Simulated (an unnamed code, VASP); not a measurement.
Mo: VASP beside the unnamed code

INCAR

```
SYSTEM = Mo
ALGO     = Normal         ! electronic algorithm
EDIFF    = 1E-6           ! SCF threshold, eV
ENCUT    = 520            ! plane-wave cutoff, eV
GGA      = PE             ! functional
ISIF     = 2              ! what is computed and relaxed
ISMEAR   = -1             ! smearing method
LASPH    = .TRUE.         ! aspherical terms in the spheres
LCHARG   = .TRUE.         ! write CHGCAR
LELF     = .TRUE.         ! ELF
LREAL    = .FALSE.        ! projectors in reciprocal space
LVHAR    = .TRUE.       
LWAVE    = .FALSE.        ! write WAVECAR
NBANDS   = 21             ! bands
NELM     = 80             ! most SCF steps
PREC     = Accurate       ! precision mode
SIGMA    = 0.05           ! smearing width, eV
```

The input KPOINTS:

```
k-points
0
G
  18 18 18
  0 0 0
```

The input POSCAR:

```
Mo
1.0
   -2.3244626688      2.3244626688      1.2188270478
    2.3244626688     -2.3244626688      1.2188270478
    2.3244626688      2.3244626688     -1.2188270478
Mo
2
Direct
   -0.3750000000     -0.1250000000     -0.2500000000
    0.3750000000      0.1250000000      0.2500000000
```

Input for the unnamed code:

```yaml
crystal:
  lattice:
    - [-2.3244626688, 2.3244626688, 1.2188270478]
    - [2.3244626688, -2.3244626688, 1.2188270478]
    - [2.3244626688, 2.3244626688, -1.2188270478]
  atoms:
    - { symbol: Mo, position: [-0.375, -0.125, -0.25] }
    - { symbol: Mo, position: [0.375, 0.125, 0.25] }
kpoints:
  mp_grid: { grid: [18, 18, 18] }
scf:
  occupations: { method: fermi_dirac, width: 0.05 }
hamiltonian:
  xc: pbe
  pseudopotentials: { kind: paw }
output:
  forces: true
  stress: true
  eigenvalues: true
  populations: true
  write_density: true
  write_potential: true
  elf: true
  volumetric_format: npy
```

Change from the starting cell: volume scaled by 0.78, PAW files.

Alike in both runs: task single point; functional PBE; k mesh 18 × 18 × 18; occupations fermi-dirac, width 0.05 eV; no spin polarisation.

```csv
,VASP,unnamed code
version,VASP 6.6.1,unnamed code
potentials or method,"VASP PAW PBE potentials, release 64 (Mo_sv)","PAW with the unnamed code's default frozen-core files, scalar-relativistic"
plane-wave cutoff (eV),520,420
valence electrons in the cell,28,28
```

|  | VASP | unnamed code | unnamed code less VASP |
| --- | --- | --- | --- |
| pressure (GPa) | 86.2 | 84.5 | -1.74 |

Both programs put the cell under a high pressure, so it lies far from rest at this level.

Noted on VASP's run: the cell as given lies far from equilibrium.

Time and hardware:

|  | VASP | unnamed code |
| --- | --- | --- |
| wall time | not given | 16 s |
| run on | 1 core | 1 thread |
| processor | Intel Xeon 8259CL | Arm Neoverse V1 |
| launch command | `mpirun -np 1 vasp_std > vasp.out` | `dft run input.yaml --threads 1 --pin off --max-ram 2048MiB --backend cpu --events-out ev --progress --plain --runs-dir out` |

Each run was timed once on a shared host, so it is rough. A run may also have computed things that aren't shown. The unnamed code was a development build.
